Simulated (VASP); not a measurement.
## AlN: single point with PBE

AlN:

```
CELL_PARAMETERS angstrom
3.11100 0.00000 0.00000
-1.55550 2.69421 0.00000
0.00000 0.00000 4.97800
ATOMIC_POSITIONS crystal
Al 0.33333 0.66667 0.00000
Al 0.66667 0.33333 0.50000
N 0.33333 0.66667 0.38500
N 0.66667 0.33333 0.88500
```

| Property | Result |
| --- | --- |
| Program | VASP 6.6.1 |
| Task | single point |
| Functional | PBE |
| Potentials or basis | VASP PAW PBE potentials, release 64 (Al, N) |
| Cutoff | 600 eV |
| k mesh | 8 × 8 × 6 |
| Occupations | gaussian, width 0.05 eV |
| Spin | no spin polarisation |
| Dipole correction | no |
| Further INCAR settings | ALGO = Normal; EDIFF = 1e-06; NBANDS = 16 |

* Pressure: 3.7 GPa
* Largest force: 0.181 eV/Å
* Band gap on the k mesh: 4.17 eV

Forces in eV/Å, atoms in the order of the input:
```
Al   0.000  0.000  0.181
Al   0.000  0.000  0.181
N    0.000  0.000 -0.181
N    0.000  0.000 -0.181
```

Stress tensor (GPa, compression positive):
```
4.28 0.00 0.00
0.00 4.28 0.00
0.00 0.00 2.47
```

Levels at points of the mesh, in eV from the valence-band top:
```
           k point  band 5  band 6  band 7  band 8  band 9  band 10  band 11  band 12
(0.00, 0.00, 0.00)   -0.95   -0.29   -0.29    0.00    4.17     6.62    10.61    11.09
(0.50, 0.00, 0.00)   -3.38   -2.17   -1.80   -0.77    5.77     5.79     8.13    10.22
(0.00, 0.00, 0.50)   -0.63   -0.63   -0.63   -0.63    6.44     6.44    10.28    10.28
(0.50, 0.00, 0.50)   -1.54   -1.54   -1.39   -1.39    5.27     5.27     9.18     9.18
```

Wall time 53 s on 1 thread of Intel Xeon 8259CL, on a shared host, peak memory 0.18 GiB.

Caveat: the cell stands under pressure.
